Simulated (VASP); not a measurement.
Li, 1 atom in the cell. The structure is cubic, space group Im-3m (No. 229). Conventional cell: a = 3.094 Å, b = 3.094 Å, c = 3.094 Å, α = 90.00°, β = 90.00°, γ = 90.00°. Li (site symmetry m-3m) has 14 Li at 2.68 to 3.09 Å within 3.5 Å. 

- Program: VASP 6.6.1
- Task: relaxation of cell and atoms
- Functional: LDA
- Potentials or basis: VASP PAW LDA potentials, release 64 (Li_sv)
- Cutoff: 600 eV
- k mesh: 17 × 17 × 17
- Occupations: fermi-dirac, width 0.08 eV
- Spin: no spin polarisation
- Target pressure: 5.6 GPa
- Dipole correction: no
- Further INCAR settings: ALGO = Normal; EDIFF = 1e-07; IBRION = 2; EDIFFG = -0.005; NSW = 60; ISIF = 3

Potentials or basis: VASP PAW LDA potentials, release 64 (Li_sv).

The run is started by

```bash
$ cat potpaw_LDA.64/Li_sv/POTCAR > POTCAR
$ mpirun -np 1 vasp_std > vasp.out
```

Hardware: 1 thread of Intel Xeon 8481C, with other jobs on the host.

Task: Estimate the wall time of this run.

Result: Wall time 4.7 s on 1 thread of Intel Xeon 8481C, with other jobs on the host, peak memory 0.12 GiB. Counts: scf iterations 14, k points 165, ion steps 2.
